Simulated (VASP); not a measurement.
Runs of VASP 6.6.1 on Pb. The structure is that of space group Fm-3m (No. 225), or close to it. The cells are those of the table. 

```tsv
level	cell	k mesh	cutoff (eV)	grid for exact exchange (PRECFOCK)	share of exact exchange	gap on the mesh (eV)	pressure (GPa)
r2SCAN	a = 3.431 Å, angles 60.0°, 1 atom	18 × 18 × 18	520	-	-	none	(a)
r2SCAN	a = 3.381 Å, angles 60.0°, 1 atom	18 × 18 × 18	520	-	-	none	8.0
r2SCAN	a = 3.664 Å, angles 60.0°, 1 atom	18 × 18 × 18	520	-	-	none	-3.7
r2SCAN	a = 3.528 Å, angles 60.0°, 1 atom	11 × 11 × 11	520	-	-	none	0.0
r2SCAN	a = 3.528 Å, angles 60.0°, 1 atom	18 × 18 × 18	520	-	-	none	0.2
r2SCAN	a = 3.480 Å, angles 60.0°, 1 atom	18 × 18 × 18	520	-	-	none	(b)
r2SCAN	a = 3.528 Å, angles 60.0°, 1 atom	11 × 11 × 11	550	-	-	none	0.0
r2SCAN0	a = 3.528 Å, angles 60.0°, 1 atom	6 × 6 × 6	520	Normal	0.25	none	0.1
```

Alike in all rows: task single point; potentials or basis VASP PAW PBE potentials, release 64 (Pb_d); no spin polarisation; smearing fermi-dirac 0.1 eV.

**Question.** Fill in the values left out.

**Answer.** (a) 4.7; (b) 2.2.

Caveats: some runs use coarse meshes; the PAW data sets were made with another functional, which shifts forces and pressure a little; spin-orbit coupling is left out, which moves the levels of the heavy elements; the cell stands under pressure (at least some runs); the cell stands under tension (at least some runs).

A k mesh can miss the band edges, and the runs leave out spin-orbit coupling on Pb.

A gap of «none» marks levels without a gap at the run's occupations.

Wall times: r2SCAN single point (7 runs), 41 s to 3 min each; r2SCAN0 single point, 41 min. They ran on one MPI rank of Intel Xeon 8481C. Launch command: `mpirun -np 1 vasp_std > vasp.out`. The times give a sense of scale, and aren't a controlled comparison. The hosts were shared with other jobs.
